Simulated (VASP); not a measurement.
# Co (P-3m1) in VASP: single point with PBEsol

Aim: the single point of Co with PBEsol.

Program: VASP 6.6.1. These are calculated values, not measurements. Logs are shortened: lines on timing, memory, paths and dates and some standing lists are left out, and cuts for length are marked.

## 1. The cell of the first run

It takes space group P-3m1 (No. 164, trigonal). Conventional cell: a = 2.525 Å, b = 2.525 Å, c = 4.185 Å, α = 90.00°, β = 90.00°, γ = 120.00°. Co (site symmetry 3m) has 12 Co at 2.48 to 2.62 Å within 3.3 Å.

## 2. Single point, PBEsol, collinear spin, ferromagnetic start (strain +0.015 along x and y, +0.030 along z)

File INCAR:

```
SYSTEM = Co
PREC = Accurate
ENCUT = 520
EDIFF = 1E-6
ISMEAR = 0
SIGMA = 0.15
LREAL = .FALSE.
LASPH = .TRUE.
NELM = 150
ALGO = Normal
ISIF = 2
LWAVE = .FALSE.
LCHARG = .TRUE.
ISPIN = 2
MAGMOM = 1.91 1.91
LORBIT = 11
LMAXMIX = 4
GGA = PS
LELF = .TRUE.
LVHAR = .TRUE.
NBANDS = 20
```

File KPOINTS:

```
regular mesh
0
G
  24 24 12
  0 0 0
```

File POSCAR:

```
Co
1.0
    2.5246753469      0.0000000000      0.0000000000
   -1.2623376735      2.1864329867      0.0000000000
    0.0000000000      0.0000000000      4.1851881885
Co
2
Direct
    0.6666666667      0.3333333333      0.2598610000
    0.3333333333      0.6666666667      0.7401390000
```

Potentials or basis: VASP PAW PBE potentials, release 64 (Co).

Launch:

```
$ cat potpaw_PBE.64/Co/POTCAR > POTCAR
$ mpirun -np 1 vasp_std > vasp.out
```

OUTCAR:

```text
SYSTEM = Co
   PREC = Accurate
   ENCUT = 520
   EDIFF = 1E-6
   ISMEAR = 0
   LREAL = .FALSE.
   LASPH = .TRUE.
   NELM = 150
   ISIF = 2
   ISPIN = 2
   LORBIT = 11
   GGA = PS

 ion  position               nearest neighbor table
   1  0.667  0.333  0.260-   2 2.48   2 2.48   2 2.48   2 2.62   2 2.62   2 2.62
   2  0.333  0.667  0.740-   1 2.48   1 2.48   1 2.48   1 2.62   1 2.62   1 2.62

  LATTYP: Found a hexagonal cell.
 ALAT       =     2.5246753469
 C/A-ratio  =     1.6577134140

  Lattice vectors:

 A1 = (   2.5246753469,   0.0000000000,   0.0000000000)
 A2 = (  -1.2623376735,   2.1864329867,   0.0000000000)
 A3 = (   0.0000000000,   0.0000000000,   4.1851881885)

Analysis of symmetry for initial positions (statically):
=====================================================================
 Subroutine PRICEL returns:
 Original cell was already a primitive cell.

 Routine SETGRP: Setting up the symmetry group for a
 hexagonal supercell.

 Subroutine GETGRP returns: Found 12 space group operations
 (whereof 12 operations were pure point group operations)
 out of a pool of 24 trial point group operations.

The static configuration has the point symmetry D_3d.

Analysis of symmetry for dynamics (positions and initial velocities):
=====================================================================
 Subroutine PRICEL returns:
 Original cell was already a primitive cell.

 Routine SETGRP: Setting up the symmetry group for a
 hexagonal supercell.

 Subroutine GETGRP returns: Found 12 space group operations
 (whereof 12 operations were pure point group operations)
 out of a pool of 24 trial point group operations.

The dynamic configuration has the point symmetry D_3d.

Analysis of structural, dynamic, and magnetic symmetry:
=====================================================================
 Subroutine PRICEL returns:
 Original cell was already a primitive cell.

 Routine SETGRP: Setting up the symmetry group for a
 hexagonal supercell.

 Subroutine GETGRP returns: Found 12 space group operations
 (whereof 12 operations were pure point group operations)
 out of a pool of 24 trial point group operations.

The overall configuration has the point symmetry D_3d.

 Subroutine INISYM returns: Found 12 space group operations
 (whereof 12 operations are pure point group operations),
 and found     1 'primitive' translations

----------------------------------------------------------------------------------------

                                     Primitive cell

  volume of cell :      23.1024

  direct lattice vectors                    reciprocal lattice vectors
     2.524675347  0.000000000  0.000000000     0.396090531  0.228682975  0.000000000
    -1.262337674  2.186432987  0.000000000     0.000000000  0.457365950  0.000000000
     0.000000000  0.000000000  4.185188188     0.000000000  0.000000000  0.238937882

  length of vectors
     2.524675347  2.524675347  4.185188188     0.457365950  0.457365950  0.238937882

  position of ions in fractional coordinates (direct lattice)
     0.666666667  0.333333333  0.259861000
     0.333333333  0.666666667  0.740139000

  ion indices of the primitive-cell ions
   primitive index   ion index
                 1           1
                 2           2

----------------------------------------------------------------------------------------

 KPOINTS: regular mesh

Automatic generation of k-mesh.
 Grid dimensions read from file:
 generate k-points for:   24   24   12

 Generating k-lattice:

  Cartesian coordinates                     Fractional coordinates (reciprocal lattice)
     0.016503772  0.009528457  0.000000000     0.041666667  0.000000000  0.000000000
     0.000000000  0.019056915  0.000000000     0.000000000  0.041666667  0.000000000
     0.000000000  0.000000000  0.019911490     0.000000000  0.000000000  0.083333333

  Length of vectors
     0.019056915  0.019056915  0.019911490

  Shift w.r.t. Gamma in fractional coordinates (k-lattice)
     0.000000000  0.000000000  0.000000000

 Subroutine IBZKPT returns following result:
 ===========================================

 Found    667 irreducible k-points:

 Following reciprocal coordinates:
            Coordinates               Weight
  0.000000  0.000000  0.000000      1.000000
  0.041667  0.000000  0.000000      6.000000
  0.083333  0.000000  0.000000      6.000000
  0.125000  0.000000  0.000000      6.000000
  0.166667  0.000000  0.000000      6.000000
  0.208333  0.000000  0.000000      6.000000
[... 16 lines left out ...]
  0.416667  0.041667  0.000000     12.000000
  0.458333  0.041667  0.000000     12.000000
 [... further k-points ...]
   k-points           NKPTS =    667   k-points in BZ     NKDIM =    667   number of bands    NBANDS=     20
   number of dos      NEDOS =    301   number of ions     NIONS =      2
   total plane-waves  NPLWV =  12800
   dimension x,y,z NGX =    20 NGY =   20 NGZ =   32
   dimension x,y,z NGXF=    40 NGYF=   40 NGZF=   64
   ions per type =               2
   NGX,Y,Z   is equivalent  to a cutoff of  13.17, 13.17, 12.71 a.u.
   NGXF,Y,Z  is equivalent  to a cutoff of  26.34, 26.34, 25.42 a.u.
 SYSTEM =  Co
   PREC   = accura    normal or accurate (medium, high low for compatibility)
   ISTART =      0    job   : 0-new  1-cont  2-samecut
   ICHARG =      2    charge: 1-file 2-atom 10-const
   ISPIN  =      2    spin polarized calculation?
   LNONCOLLINEAR =      F non collinear calculations
   LSORBIT =      F    spin-orbit coupling
   LASPH  =      T    aspherical Exc in radial PAW
   ENCUT  =  520.0 eV  38.22 Ry    6.18 a.u.   4.69  4.69  7.78*2*pi/ulx,y,z
   NELM   =    150;   NELMIN=  2; NELMDL= -5     # of ELM steps
   EDIFF  = 0.1E-05   stopping-criterion for ELM
   LREAL  =      F    real-space projection
[... 7 lines left out ...]
   TEBEG  =    0.0;   TEEND  =   0.0 temperature during run
   PSTRESS=    0.0 pullay stress
   NELECT =      18.0000    total number of electrons
   NUPDOWN=      -1.0000    fix difference up-down
   EMIN   =  10.00;   EMAX   =-10.00  energy-range for DOS
   EFERMI =   0.00;   METHOD = LEGACY
   ISMEAR =     0;   SIGMA  =   0.15  broadening in eV -4-tet -1-fermi 0-gaus
   EFERMI_NEDOS =   21; number of points for ismear=-14 and -15
   IALGO  =     38    algorithm
   IMIX   =      4    mixing-type and parameters
     AMIX     =   0.40;   BMIX     =  1.00
     AMIX_MAG =   1.60;   BMIX_MAG =  1.00
  volume/ion in A,a.u.               =      11.55        77.95
  Fermi-wavevector in a.u.,A,eV,Ry     =   1.506422  2.846726 30.875816  2.269308
  Thomas-Fermi vector in A             =   2.617142
   LORBIT       =     11    0 simple, 1 ext, 2 COOP (PROOUT), +10 PAW based schemes
   GGA     = PS    functional components
   LHFCALC =     F    Hartree Fock is set to
   AEXX    =    0.0000 exact exchange contribution
   IVDW    =     0    specifies the selected vdW correction
   LEPSILON=     F    determine dielectric tensor
   LRPA    =     F    only Hartree local field effects (RPA)
 spin polarized calculation
 Gauss-broadening in eV      SIGMA  =   0.15
  energy-cutoff  :      520.00
  volume of cell :       23.10
 maximum number of plane-waves:       640
 NGX is ok and might be reduce to    20

 number of electron      17.9999998 magnetization       3.3117087

 Free energy of the ion-electron system (eV)
  ---------------------------------------------------
  ext. energy  EPLUGINS =         0.00000000
  ---------------------------------------------------
  free energy    TOTEN  =       -15.29271283 eV

  energy without entropy =      -15.27281003  energy(sigma->0) =      -15.28276143

 E-fermi :   9.2465     XC(G=0): -13.2079

 val. band max:        9.2457539149   @ k =   0.3333   0.2917   0.5000
 cond. band min:       9.2510725426   @ k =   0.1667   0.1667   0.4167
 fundamental gap:      0.0053186277
 Fermi energy:         9.2465455318

 spin component 1

 k-point     1 :       0.0000    0.0000    0.0000
  band No.  band energies     occupation
      1       0.6064      1.00000
      2       4.3020      1.00000
      3       6.5858      1.00000
      4       6.7090      1.00000
      5       6.7090      1.00000
      6       6.9659      1.00000
[... 12 lines left out ...]
     19      34.4616      0.00000
     20      34.4616      0.00000

 k-point     2 :       0.0417    0.0000    0.0000
  band No.  band energies     occupation
      1       0.6658      1.00000
      2       4.3392      1.00000
      3       6.5462      1.00000
      4       6.7356      1.00000
      5       6.7414      1.00000
      6       6.9513      1.00000
[... 498 lines left out ...]
 k-point    24 :       0.4583    0.0417    0.0000
  band No.  band energies     occupation
      1       4.6906      1.00000
      2       4.7623      1.00000
      3       5.0054      1.00000
      4       6.6131      1.00000
      5       6.7087      1.00000
      6       6.8013      1.00000
[... 12 lines left out ...]
     19      30.9781      0.00000
     20      32.6095      0.00000

 [... further k-points ...]

 spin component 2

 k-point     1 :       0.0000    0.0000    0.0000
  band No.  band energies     occupation
      1       0.6553      1.00000
      2       5.2537      1.00000
      3       8.1860      1.00000
      4       8.3732      1.00000
      5       8.3732      1.00000
      6       8.6498      1.00000
[... 12 lines left out ...]
     19      34.7879      0.00000
     20      34.7879      0.00000

 k-point     2 :       0.0417    0.0000    0.0000
  band No.  band energies     occupation
      1       0.7148      1.00000
      2       5.2962      1.00000
      3       8.1446      1.00000
      4       8.3980      1.00000
      5       8.4027      1.00000
      6       8.6295      1.00000
[... 498 lines left out ...]
 k-point    24 :       0.4583    0.0417    0.0000
  band No.  band energies     occupation
      1       5.6046      1.00000
      2       5.9871      1.00000
      3       6.2759      1.00000
      4       7.5674      1.00000
      5       8.2491      1.00000
      6       8.3107      1.00000
[... 12 lines left out ...]
     19      31.3985      0.00000
     20      32.9352      0.00000

 [... further k-points ...]

------------------------ aborting loop because EDIFF is reached ----------------------------------------

  FORCE on cell =-STRESS in cart. coord.  units (eV):
  Direction    XX          YY          ZZ          XY          YZ          ZX
  --------------------------------------------------------------------------------------
  -------------------------------------------------------------------------------------
  Total       -2.6464994     -2.6464994     -3.3050781      0.0000000      0.0000000     -0.0000000
  in kB     -183.5378649   -183.5378649   -229.2110835      0.0000000      0.0000000     -0.0000000
  external PRESSURE =    -198.7622711 kB  Pullay stress =       0.0000000 kB

 VOLUME and BASIS-vectors are now :
 -----------------------------------------------------------------------------
  energy-cutoff  :      520.00
  volume of cell :       23.10
      direct lattice vectors                 reciprocal lattice vectors
     2.524675347  0.000000000  0.000000000     0.396090531  0.228682975  0.000000000
    -1.262337674  2.186432987  0.000000000     0.000000000  0.457365950  0.000000000
     0.000000000  0.000000000  4.185188188     0.000000000  0.000000000  0.238937882

 POSITION                                       TOTAL-FORCE (eV/Angst)
 -----------------------------------------------------------------------------------
      1.26234      0.72881      1.08757        -0.000000      0.000000     -0.234844
     -0.00000      1.45762      3.09762         0.000000     -0.000000      0.234844
 -----------------------------------------------------------------------------------
    total drift:                               -0.000000      0.000000      0.000000

  FREE ENERGIE OF THE ION-ELECTRON SYSTEM (eV)
  ---------------------------------------------------
  free  energy   TOTEN  =       -15.2927128295 eV

  energy  without entropy=      -15.2728100292  energy(sigma->0) =      -15.28276143

 total charge

# of ion       s       p       d       tot
------------------------------------------
    1        0.466   0.475   7.221   8.162
    2        0.466   0.475   7.221   8.162
--------------------------------------------------
tot          0.932   0.950  14.441  16.323

 magnetization (x)

# of ion       s       p       d       tot
------------------------------------------
    1       -0.014  -0.049   1.745   1.681
    2       -0.014  -0.049   1.745   1.681
--------------------------------------------------
tot         -0.027  -0.099   3.489   3.363
```

It took 13 min on 1 thread of Intel Xeon 8259CL, shared host; peak memory 0.46 GiB.

What came out:

```
Free energy                                           : -15.2927 eV
Pressure                                              : -19.9 GPa
Largest force                                         : 0.235 eV/Å
Net moment                                            : 3.31 μB per cell
Site moments                                          : Co +1.68 μB
Valence electrons inside the program's atomic spheres : Co 8.16
```

Forces on the atoms (eV/Å):
```
Co   0.000  0.000 -0.235
Co   0.000  0.000  0.235
```

Levels at points of the mesh, in eV from the Fermi level:
Spin up:
```
           k point  band 7  band 8  band 9  band 10  band 11  band 12  band 13  band 14  band 15  band 16
(0.00, 0.00, 0.00)   -2.28   -1.87   -1.87    -0.94    -0.94    -0.35     5.38    21.67    23.84    23.84
(0.50, 0.00, 0.00)   -2.21   -0.80   -0.75    -0.61     1.14     3.04     8.84     9.70    11.86    13.00
(0.00, 0.00, 0.50)   -2.55   -2.55   -1.32    -1.32    -1.13    -1.13    13.06    14.18    22.23    22.45
(0.50, 0.00, 0.50)   -1.18   -1.09   -0.70    -0.65     1.34     1.58     6.57     6.84    17.50    17.90
```
Spin down:
```csv
k point,band 4,band 5,band 6,band 7,band 8,band 9,band 10,band 11
"(0.00, 0.00, 0.00)",-0.87,-0.87,-0.60,-0.60,-0.33,-0.03,-0.03,0.98
"(0.50, 0.00, 0.00)",-1.64,-1.00,-0.93,-0.64,1.14,1.17,1.28,2.36
"(0.00, 0.00, 0.50)",-1.29,-0.91,-0.91,-0.91,-0.91,0.60,0.60,0.73
"(0.50, 0.00, 0.50)",-2.06,-0.18,0.18,0.19,0.32,1.21,1.24,1.89
```

Caveat: the cell differs from its parent crystal (strain +0.015 along x and y, +0.030 along z); the cell stands under tension; the PAW data sets were made with another functional, which shifts forces and pressure a little.
